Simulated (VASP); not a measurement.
# MgCu14 in VASP: further runs

Runs on MgCu14. Level: PBE. Tasks: single point.

All numbers are computed with VASP 6.6.1; they aren't measurements. Logs are shortened: lines on timing, memory, paths and dates and some standing lists are left out, and cuts for length are marked.

### 1 The cell of the first run

The cell holds a slab with vacuum, 15 atoms: a = 4.444 Å, b = 4.444 Å, c = 20.380 Å, α = 90.00°, β = 90.00°, γ = 120.00°.

### 2 Single point, PBE

INCAR

```
PREC     = Accurate       # precision mode
ENCUT    = 520            # plane-wave cutoff, eV
EDIFF    = 1E-6           # SCF threshold, eV
ISMEAR   = 1              # smearing method
SIGMA    = 0.1            # smearing width, eV
LREAL    = F              # projectors in reciprocal space
LASPH    = T              # aspherical terms in the spheres
NELM     = 120            # most SCF steps
ALGO     = Normal         # electronic algorithm
ISIF     = 2              # what is computed and relaxed
LWAVE    = F              # write WAVECAR
LCHARG   = F              # write CHGCAR
LDIPOL   = T            
IDIPOL   = 3            
DIPOL    = 0.5 0.5 0.500
GGA      = PE             # functional
NBANDS   = 91             # bands
GGA_COMPAT= F            
NELMDL   = -8
```

KPOINTS

```
regular mesh
0
Gamma
  6 6 1
```

POSCAR

```
MgCu14
1.0
    3.8488628181      2.2221419841      0.0000000000
   -3.8488628181      2.2221419841      0.0000000000
    0.0000000000      0.0000000000     20.3802610070
Cu Mg
14 1
Direct
   -0.0003038833      0.0000000000      0.2946241203
    0.3333333333      0.6663627834      0.2946241203
    0.6669705499      0.3336372166      0.2946241203
    0.3333333333      1.0000000000      0.3960097832
    0.6666666667      0.6666666667      0.3960139274
    0.0000000000      0.3333333333      0.3960139274
    0.6662412152      1.0000000000      0.4984840060
    1.0004254515      0.6670921182      0.4984840060
    0.3333333333      0.3329078818      0.4984840060
    1.0031834475      1.0000000000      0.6007370418
    0.3333333333      0.6698501141      0.6007370418
    0.6634832192      0.3301498859      0.6007370418
    0.6666666667      0.6666666667      0.7002182812
    1.0000000000      0.3333333333      0.7002182812
    0.3333333333      1.0000000000      0.7299753332
```

Potentials or basis: VASP PAW PBE potentials, release 64 (Cu, Mg).

Started as:

```
cat potpaw_PBE.64/Cu/POTCAR potpaw_PBE.64/Mg/POTCAR > POTCAR
mpirun -np 1 vasp_std > vasp.out
```

OUTCAR:

```text
PREC = Accurate
   ENCUT = 520
   EDIFF = 1E-6
   ISMEAR = 1
   LREAL = F
   LASPH = T
   NELM = 120
   ISIF = 2
   GGA = PE
   NELMDL = -8

 ion  position               nearest neighbor table
   1  1.000  0.000  0.295-   5 2.54   6 2.54   4 2.54   2 2.56   3 2.56   2 2.56   3 2.56   3 2.57
                             2 2.57
   2  0.333  0.666  0.295-   6 2.54   5 2.54   4 2.54   1 2.56   3 2.56   1 2.56   3 2.56   3 2.57
                             1 2.57
   3  0.667  0.334  0.295-   5 2.54   6 2.54   4 2.54   1 2.56   2 2.56   2 2.56   1 2.56   1 2.57
                             2 2.57
   4  0.333  0.000  0.396-   3 2.54   1 2.54   2 2.54   8 2.56   9 2.56   7 2.56   5 2.57   6 2.57
                             6 2.57   6 2.57   5 2.57   5 2.57
   5  0.667  0.667  0.396-   1 2.54   3 2.54   2 2.54   8 2.56   7 2.56   9 2.56   6 2.57   6 2.57
                             6 2.57   4 2.57   4 2.57   4 2.57
   6  0.000  0.333  0.396-   1 2.54   2 2.54   3 2.54   7 2.56   9 2.56   8 2.56   5 2.57   5 2.57
                             5 2.57   4 2.57   4 2.57   4 2.57
   7  0.666  0.000  0.498-  11 2.55  12 2.55   4 2.56   6 2.56   5 2.56   8 2.56   9 2.56  10 2.57
                             9 2.57   8 2.57   8 2.57   9 2.57
   8  0.000  0.667  0.498-  10 2.55  11 2.55   4 2.56   5 2.56   6 2.56   9 2.56   7 2.56  12 2.57
                             7 2.57   7 2.57   9 2.57   9 2.57
   9  0.333  0.333  0.498-  10 2.55  12 2.55   4 2.56   6 2.56   5 2.56   8 2.56   7 2.56  11 2.57
                             7 2.57   7 2.57   8 2.57   8 2.57
  10  0.003  0.000  0.601-  13 2.52  14 2.52  12 2.54  11 2.54   9 2.55   8 2.55   7 2.57  12 2.58
                            11 2.58  11 2.58  12 2.58  15 3.02
  11  0.333  0.670  0.601-  14 2.52  13 2.52  10 2.54  12 2.54   8 2.55   7 2.55   9 2.57  12 2.58
                            12 2.58  10 2.58  10 2.58  15 3.02
  12  0.663  0.330  0.601-  13 2.52  14 2.52  10 2.54  11 2.54   9 2.55   7 2.55   8 2.57  11 2.58
                            11 2.58  10 2.58  10 2.58  15 3.02
  13  0.667  0.667  0.700-  10 2.52  12 2.52  11 2.52  14 2.57  14 2.57  14 2.57  15 2.64  15 2.64
                            15 2.64
  14  0.000  0.333  0.700-  11 2.52  10 2.52  12 2.52  13 2.57  13 2.57  13 2.57  15 2.64  15 2.64
                            15 2.64
  15  0.333  0.000  0.730-  13 2.64  14 2.64  14 2.64  14 2.64  13 2.64  13 2.64  10 3.02  12 3.02
                            11 3.02

  LATTYP: Found a hexagonal cell.
 ALAT       =     4.4442839682
 C/A-ratio  =     4.5857243040

  Lattice vectors:

 A1 = (   3.8488628181,   2.2221419841,   0.0000000000)
 A2 = (  -3.8488628181,   2.2221419841,   0.0000000000)
 A3 = (   0.0000000000,   0.0000000000,  20.3802610070)

Analysis of symmetry for initial positions (statically):
=====================================================================
 Subroutine PRICEL returns:
 Original cell was already a primitive cell.

 Routine SETGRP: Setting up the symmetry group for a
 hexagonal supercell.

 Subroutine GETGRP returns: Found  6 space group operations
 (whereof  2 operations were pure point group operations)
 out of a pool of 24 trial point group operations.

The static configuration has the point symmetry C_1h.
 The point group associated with its full space group is C_3v.

Analysis of symmetry for dynamics (positions and initial velocities):
=====================================================================
 Subroutine PRICEL returns:
 Original cell was already a primitive cell.

 Routine SETGRP: Setting up the symmetry group for a
 hexagonal supercell.

 Subroutine GETGRP returns: Found  6 space group operations
 (whereof  2 operations were pure point group operations)
 out of a pool of 24 trial point group operations.

The dynamic configuration has the point symmetry C_1h.
 The point group associated with its full space group is C_3v.

 Subroutine INISYM returns: Found  6 space group operations
 (whereof  2 operations are pure point group operations),
 and found     1 'primitive' translations

----------------------------------------------------------------------------------------

                                     Primitive cell

  volume of cell :     348.6133

  direct lattice vectors                    reciprocal lattice vectors
     3.848862818  2.222141984  0.000000000     0.129908501  0.225008124  0.000000000
    -3.848862818  2.222141984  0.000000000    -0.129908501  0.225008124  0.000000000
     0.000000000  0.000000000 20.380261007     0.000000000  0.000000000  0.049067085

  length of vectors
     4.444283968  4.444283968 20.380261007     0.259817002  0.259817002  0.049067085
[... 68 lines left out ...]
  0.166667  0.166667  0.000000      6.000000
  0.333333  0.166667  0.000000     12.000000
  0.333333  0.333333  0.000000      2.000000
   k-points           NKPTS =      7   k-points in BZ     NKDIM =      7   number of bands    NBANDS=     91
   number of dos      NEDOS =    301   number of ions     NIONS =     15
   total plane-waves  NPLWV = 207360
   dimension x,y,z NGX =    36 NGY =   36 NGZ =  160
   dimension x,y,z NGXF=    72 NGYF=   72 NGZF=  320
   ions per type =              14   1
   NGX,Y,Z   is equivalent  to a cutoff of  13.47, 13.47, 13.05 a.u.
   NGXF,Y,Z  is equivalent  to a cutoff of  26.93, 26.93, 26.10 a.u.
 SYSTEM =  unknown system
   PREC   = accura    normal or accurate (medium, high low for compatibility)
   ISTART =      0    job   : 0-new  1-cont  2-samecut
   ICHARG =      2    charge: 1-file 2-atom 10-const
   ISPIN  =      1    spin polarized calculation?
   LNONCOLLINEAR =      F non collinear calculations
   LSORBIT =      F    spin-orbit coupling
   LASPH  =      T    aspherical Exc in radial PAW
   ENCUT  =  520.0 eV  38.22 Ry    6.18 a.u.   8.26  8.26 37.89*2*pi/ulx,y,z
   NELM   =    120;   NELMIN=  2; NELMDL= -8     # of ELM steps
   EDIFF  = 0.1E-05   stopping-criterion for ELM
   LREAL  =      F    real-space projection
   EDIFFG = 0.1E-04   stopping-criterion for IOM
   NSW    =      0    number of steps for IOM
   IBRION =     -1    ionic relax: 0-MD 1-quasi-New 2-CG
   NFREE  =      0    steps in history (QN), initial steepest desc. (CG)
   ISIF   =      2    stress and relaxation
   ISYM   =      2    0-nonsym 1-usesym 2-fastsym
   POTIM  = 0.5000    time-step for ionic-motion
   TEBEG  =    0.0;   TEEND  =   0.0 temperature during run
   PSTRESS=    0.0 pullay stress
   NELECT =     156.0000    total number of electrons
   NUPDOWN=      -1.0000    fix difference up-down
   EMIN   =  10.00;   EMAX   =-10.00  energy-range for DOS
   EFERMI =   0.00;   METHOD = LEGACY
   ISMEAR =     1;   SIGMA  =   0.10  broadening in eV -4-tet -1-fermi 0-gaus
   EFERMI_NEDOS =   21; number of points for ismear=-14 and -15
   IALGO  =     38    algorithm
   IMIX   =      4    mixing-type and parameters
     AMIX     =   0.40;   BMIX     =  1.00
     AMIX_MAG =   1.60;   BMIX_MAG =  1.00
  volume/ion in A,a.u.               =      23.24       156.84
  Fermi-wavevector in a.u.,A,eV,Ry     =   1.252185  2.366286 21.333478  1.567966
  Thomas-Fermi vector in A             =   2.386097
   LORBIT       =      0    0 simple, 1 ext, 2 COOP (PROOUT), +10 PAW based schemes
   GGA     = PE    functional components
   LHFCALC =     F    Hartree Fock is set to
   AEXX    =    0.0000 exact exchange contribution
   IVDW    =     0    specifies the selected vdW correction
   LEPSILON=     F    determine dielectric tensor
   LRPA    =     F    only Hartree local field effects (RPA)
 non-spin polarized calculation
 Methfessel and Paxton  Order N= 1 SIGMA  =   0.10
  energy-cutoff  :      520.00
  volume of cell :      348.61
 maximum number of plane-waves:      9434
 NGX is ok and might be reduce to    36

 dipolmoment           0.000000      0.000000      0.027943 electrons x Angstroem

 number of electron     155.9999923 magnetization

 dipolmoment           0.000000      0.000000     -0.076850 electrons x Angstroem

 Free energy of the ion-electron system (eV)
  ---------------------------------------------------
  ext. energy  EPLUGINS =         0.00000000
  ---------------------------------------------------
  free energy    TOTEN  =       -51.46786498 eV

  energy without entropy =      -51.46857018  energy(sigma->0) =      -51.46810004

 E-fermi :   1.7935     XC(G=0):  -7.4162

 val. band max:        1.7507665854   @ k =   0.3333   0.1667   0.0000
 cond. band min:       1.8753214237   @ k =   0.1667   0.1667   0.0000
 fundamental gap:      0.1245548382
 Fermi energy:         1.7935457677

 k-point     1 :       0.0000    0.0000    0.0000
  band No.  band energies     occupation
      1      -7.1726      2.00000
      2      -6.2762      2.00000
      3      -4.9711      2.00000
      4      -3.7328      2.00000
      5      -3.2474      2.00000
      6      -2.1759      2.00000
[... 640 lines left out ...]
     89       7.3955      0.00000
     90       7.8849      0.00000
 [bands above 90 left out]

------------------------ aborting loop because EDIFF is reached ----------------------------------------

 vacuum level on the upper side and lower side of the slab       (xc-potential included)        -0.812         0.018

  FORCE on cell =-STRESS in cart. coord.  units (eV):
  Direction    XX          YY          ZZ          XY          YZ          ZX
  --------------------------------------------------------------------------------------
  -------------------------------------------------------------------------------------
  Total       -0.0931253     -0.0931253      0.4330649      0.0000000      0.0000000      0.0000000
  in kB       -0.4279907     -0.4279907      1.9903049      0.0000000      0.0000000      0.0000000
  external PRESSURE =       0.3781078 kB  Pullay stress =       0.0000000 kB

 VOLUME and BASIS-vectors are now :
 -----------------------------------------------------------------------------
  energy-cutoff  :      520.00
  volume of cell :      348.61
      direct lattice vectors                 reciprocal lattice vectors
     3.848862818  2.222141984  0.000000000     0.129908501  0.225008124  0.000000000
    -3.848862818  2.222141984  0.000000000    -0.129908501  0.225008124  0.000000000
     0.000000000  0.000000000 20.380261007     0.000000000  0.000000000  0.049067085

 POSITION                                       TOTAL-FORCE (eV/Angst)
 -----------------------------------------------------------------------------------
      3.84769      2.22147      6.00452        -0.005636     -0.003254     -0.010692
     -1.28178      2.22147      6.00452         0.005636     -0.003254     -0.010692
      1.28295      2.22349      6.00452         0.000000      0.006508     -0.010692
      1.28295      0.74071      8.07078         0.000000     -0.000000      0.001946
      0.00000      2.96286      8.07087         0.000000     -0.000000      0.002599
     -1.28295      0.74071      8.07087         0.000000     -0.000000      0.002599
      2.56427      1.48048     10.15923        -0.009500     -0.005485     -0.022664
     -2.56591      1.48332     10.15923         0.000000      0.010969     -0.022664
      0.00164      1.48048     10.15923         0.009500     -0.005485     -0.022664
      0.01225      0.00707     12.24318        -0.003687     -0.002129     -0.003940
     -1.29521      2.22922     12.24318         0.003687     -0.002129     -0.003940
      1.28295      2.20799     12.24318         0.000000      0.004257     -0.003940
      0.00000      2.96286     14.27063         0.000000     -0.000000      0.033871
     -1.28295      0.74071     14.27063         0.000000     -0.000000      0.033871
      1.28295      0.74071     14.87709         0.000000     -0.000000      0.037002
 -----------------------------------------------------------------------------------
    total drift:                               -0.000000     -0.000003      0.003434

  FREE ENERGIE OF THE ION-ELECTRON SYSTEM (eV)
  ---------------------------------------------------
  free  energy   TOTEN  =       -51.4678649786 eV

  energy  without entropy=      -51.4685701754  energy(sigma->0) =      -51.46810004

 vacuum level on the upper side and lower side of the slab         5.244         6.096
```

Run time: 24 min. Hardware: 1 thread of Intel Xeon 8259CL, shared host; peak memory 0.57 GiB.

What came out:

```
Free energy            : -51.4679 eV
Largest force          : 0.037 eV/Å
Band gap on the k mesh : zero (bands 78 and 79 overlap by 4.20 eV)
```

Forces in eV/Å, atoms in the order of the input:
```
Cu  -0.006 -0.003 -0.011
Cu   0.006 -0.003 -0.011
Cu   0.000  0.007 -0.011
Cu   0.000  0.000  0.002
Cu   0.000  0.000  0.003
Cu   0.000  0.000  0.003
Cu  -0.009 -0.005 -0.023
Cu   0.000  0.011 -0.023
Cu   0.009 -0.005 -0.023
Cu  -0.004 -0.002 -0.004
Cu   0.004 -0.002 -0.004
Cu   0.000  0.004 -0.004
Cu   0.000  0.000  0.034
Cu   0.000  0.000  0.034
Mg   0.000  0.000  0.037
```

Levels at points of the mesh, in eV from the Fermi level:
| k point | band 76 | band 77 | band 78 | band 79 | band 80 | band 81 |
| --- | --- | --- | --- | --- | --- | --- |
| (0.00, 0.00, 0.00) | -0.45 | 2.91 | 2.91 | 2.94 | 3.34 | 3.37 |
| (0.50, 0.00, 0.00) | -1.32 | -0.46 | -0.35 | -0.22 | 0.42 | 0.99 |

### 3 Single point, PBE

INCAR

```
PREC     = Accurate       # precision mode
ENCUT    = 520            # plane-wave cutoff, eV
EDIFF    = 1E-6           # SCF threshold, eV
ISMEAR   = 1              # smearing method
SIGMA    = 0.1            # smearing width, eV
LREAL    = False          # projectors in reciprocal space
LASPH    = True           # aspherical terms in the spheres
NELM     = 120            # most SCF steps
ALGO     = Normal         # electronic algorithm
ISIF     = 2              # what is computed and relaxed
LWAVE    = False          # write WAVECAR
LCHARG   = False          # write CHGCAR
LDIPOL   = True         
IDIPOL   = 3            
DIPOL    = 0.5 0.5 0.500
GGA      = PE             # functional
NBANDS   = 91             # bands
GGA_COMPAT= False        
NELMDL   = -8
```

KPOINTS

```
regular mesh
0
Gamma
  9 9 1
```

POSCAR

```
MgCu14
1.0
    3.8488628181      2.2221419841      0.0000000000
   -3.8488628181      2.2221419841      0.0000000000
    0.0000000000      0.0000000000     20.3802610070
Cu Mg
14 1
Direct
   -0.0004557855      0.0000000000      0.2940181851
    0.3333333333      0.6662108811      0.2940181851
    0.6671224522      0.3337891189      0.2940181851
    0.3333333333      1.0000000000      0.3956067460
    0.6666666667      0.6666666667      0.3956648289
    0.0000000000      0.3333333333      0.3956648289
    0.6660881000      1.0000000000      0.4981518545
    1.0005785666      0.6672452333      0.4981518545
    0.3333333333      0.3327547667      0.4981518545
    1.0030138103      1.0000000000      0.6008784055
    0.3333333333      0.6696804770      0.6008784055
    0.6636528564      0.3303195230      0.6008784055
    0.6666666667      0.6666666667      0.7004961687
    1.0000000000      0.3333333333      0.7004961687
    0.3333333333      1.0000000000      0.7329109614
```

Potentials or basis: VASP PAW PBE potentials, release 64 (Cu, Mg).

Started as:

```
cat potpaw_PBE.64/Cu/POTCAR potpaw_PBE.64/Mg/POTCAR > POTCAR
mpirun -np 1 vasp_std > vasp.out
```

Run time: 41 min. Hardware: 1 thread of Intel Xeon 8259CL, shared host; peak memory 0.64 GiB.

The run converged. Its results:

- Free energy: -51.5175 eV
- Largest force: 0.030 eV/Å
- Band gap on the k mesh: zero (bands 78 and 79 overlap by 4.23 eV)

Forces in eV/Å, atoms in the order of the input:
```
Cu  -0.001 -0.001 -0.022
Cu   0.001 -0.001 -0.022
Cu   0.000  0.001 -0.022
Cu   0.000  0.000 -0.003
Cu   0.000  0.000 -0.001
Cu   0.000  0.000 -0.001
Cu   0.001  0.000  0.001
Cu   0.000 -0.001  0.001
Cu  -0.001  0.000  0.001
Cu   0.005  0.003  0.006
Cu  -0.005  0.003  0.006
Cu   0.000 -0.006  0.006
Cu   0.000  0.000  0.030
Cu   0.000  0.000  0.030
Mg   0.000  0.000 -0.010
```

Levels at points of the mesh, in eV from the Fermi level:
```tsv
k point	band 75	band 76	band 77	band 78	band 79	band 80
(0.00, 0.00, 0.00)	-1.45	-0.39	2.90	2.97	2.97	3.38
```

The gap in the log of VASP goes by the Fermi energy; the results here count the filled bands.